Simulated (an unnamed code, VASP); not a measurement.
## Two plane-wave programs on LiNbO3

```
Li Nb O
1.0
     2.62255    1.51413    4.42808
    -2.62255    1.51413    4.42808
     0.00000   -3.02826    4.42808
Li Nb O
2 2 6
Direct
  0.28159 0.28159 0.28159
  0.78159 0.78159 0.78159
  0.00049 0.00049 0.00049
  0.50049 0.50049 0.50049
  0.11046 0.35803 0.72110
  0.72110 0.11046 0.35803
  0.35803 0.72110 0.11046
  0.22110 0.85803 0.61046
  0.85803 0.61046 0.22110
  0.61046 0.22110 0.85803
```

Alike in both runs: task single point; functional PBE; k mesh 6 × 6 × 6; occupations gaussian, width 0.05 eV; no spin polarisation.

|  | VASP | unnamed code |
| --- | --- | --- |
| version | VASP 6.6.1 | unnamed code |
| potentials or method | VASP PAW PBE potentials, release 64 (Li_sv, Nb_sv, O) | scalar-relativistic, plane waves, PAW |
| plane-wave cutoff (eV) | 520 | 520 |
| valence electrons in the cell | 68 | 68 |

```tsv
	VASP	unnamed code	unnamed code less VASP
gap on the k mesh at the Fermi level (eV)	3.61	3.63	+0.016
least direct gap on the mesh (eV)	3.68	3.70	+0.017
rms of the force components (eV/Å)	0.112	0.108	-0.0034
```

Atom by atom the forces differ by 0.012 eV/Å (rms over components).

Noted on VASP's run: the cutoff is under 1.25 times that of the potentials, so the pressure is a little rough.

Run times:

- unnamed code: 5.8 s of wall time on 4 threads of an Arm Neoverse V1, started by `dft run input.yaml --threads 4 --pin off --max-ram 8192MiB --backend cpu --events-out ev --progress --plain --runs-dir out`.

Each run was timed once on a shared host, so it is rough. A time includes anything else that the run computed. The unnamed code was a development build.
